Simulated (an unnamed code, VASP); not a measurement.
# SnO: VASP beside the unnamed code

```
Sn O
1.0
     3.80425    0.00000    0.00000
     0.00000    3.80425    0.00000
     0.00000    0.00000    4.75058
Sn O
2 2
Direct
  0.93902 0.50000 0.24247
  0.56098 0.00000 0.75753
  0.00923 0.00000 0.00000
  0.49077 0.50000 0.00000
```

Change from the starting cell: mode 4 frozen in at -0.232 Å, equal normal strain along x and y +0.0000.

Alike in both runs: task single point; functional PBEsol; k mesh 10 × 10 × 8; occupations gaussian, width 0.15 eV; no spin polarisation.

```csv
,VASP,unnamed code
version,VASP 6.6.1,unnamed code
potentials or method,"VASP PAW PBE potentials, release 64 (Sn_d, O)","scalar-relativistic, plane waves, PAW"
plane-wave cutoff (eV),520,520
valence electrons in the cell,40,40
```

The unnamed code gave:

```
pressure (GPa)                                                : 2.6
traceless stress, the component that is largest in VASP (GPa) : 6.14
rms of the force components (eV/Å)                            : 0.643
```

**Question.** Estimate VASP's values.

**Answer.** Pressure (GPa): 2.9; traceless stress, the component that is largest in VASP (GPa): 6.34; rms of the force components (eV/Å): 0.673.

VASP's potentials were made for PBE, not for PBEsol, and the unnamed code warns of the same on its side. Atom by atom the forces differ by 0.047 eV/Å (rms over components).

Time and hardware:

|  | VASP | unnamed code |
| --- | --- | --- |
| wall time | not given | 68 s |
| run on | 1 core | 1 thread |
| processor | AMD EPYC 9R45 (Zen 5) | Arm Neoverse N1 |
| launch command | `mpirun -np 1 vasp_std > vasp.out` | `dft run input.yaml --threads 1 --pin off --max-ram 2048MiB --backend cpu --events-out ev --progress --plain --runs-dir out` |

Each run was timed once on a host shared with other jobs, which can slow it. A run may also have computed things that aren't shown. The unnamed code was a development build. These times show the scale of the cost.
